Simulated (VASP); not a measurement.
Write the native input for VASP 6.6.1 that does the following.

| Quantity | Value |
| --- | --- |
| Task | single point |
| Functional | LDA |
| Potentials or basis | VASP PAW LDA potentials, release 64 (Zr_sv, Se, S) |
| Cutoff | 500 eV |
| k mesh | 12 × 12 × 6 |
| Occupations | gaussian, width 0.05 eV |
| Spin | no spin polarisation |
| Dipole correction | no |
| Further INCAR settings | ALGO = Normal; EDIFF = 1e-06; NBANDS = 19 |

The structure of ZrSeS lies in POSCAR:

```
ZrSeS
1.0
    3.7500238339      0.0000000000      0.0000000000
   -1.8750119169      3.2476159049      0.0000000000
    0.0000000000      0.0000000000      6.2348208942
Zr Se S
1 1 1
Direct
    0.6666666667      0.3333333333      0.0125095500
    0.3333333333      0.6666666667      0.7533784300
    0.0000000000      0.0000000000      0.2341120300
```

These files were run (other wordings do the same):

INCAR

```
SYSTEM = ZrSeS
PREC = Accurate ; ENCUT = 500
EDIFF = 1E-6 ; ISMEAR = 0
SIGMA = 0.05 ; LREAL = .False.
LASPH = .True. ; NELM = 120
ALGO = Normal ; ISIF = 2
LWAVE = .False. ; LCHARG = .True.
GGA = CA ; LELF = .True.
LVHAR = .True. ; NBANDS = 19
GGA_COMPAT = .False.
```

KPOINTS

```
regular mesh
0
Gamma
  12 12 6
  0 0 0
```

Potentials or basis: VASP PAW LDA potentials, release 64 (Zr_sv, Se, S).

Run with:

```console
$ cat potpaw_LDA.64/Zr_sv/POTCAR potpaw_LDA.64/Se/POTCAR potpaw_LDA.64/S/POTCAR > POTCAR
$ mpirun -np 1 vasp_std > vasp.out
```

Results of the run:

| Quantity | Value |
| --- | --- |
| Pressure | -4.3 GPa |
| Largest force | 0.311 eV/Å |
| Band gap on the k mesh | 0.58 eV (least direct gap 1.17 eV) |

Caveat: the cell stands under tension; semilocal functionals underestimate gaps, and a narrow one can read as zero.

It took 2.2 min on 1 thread of Intel(R) Xeon(R) Processor (Emerald Rapids), with other jobs on the host, peak memory 0.27 GiB.
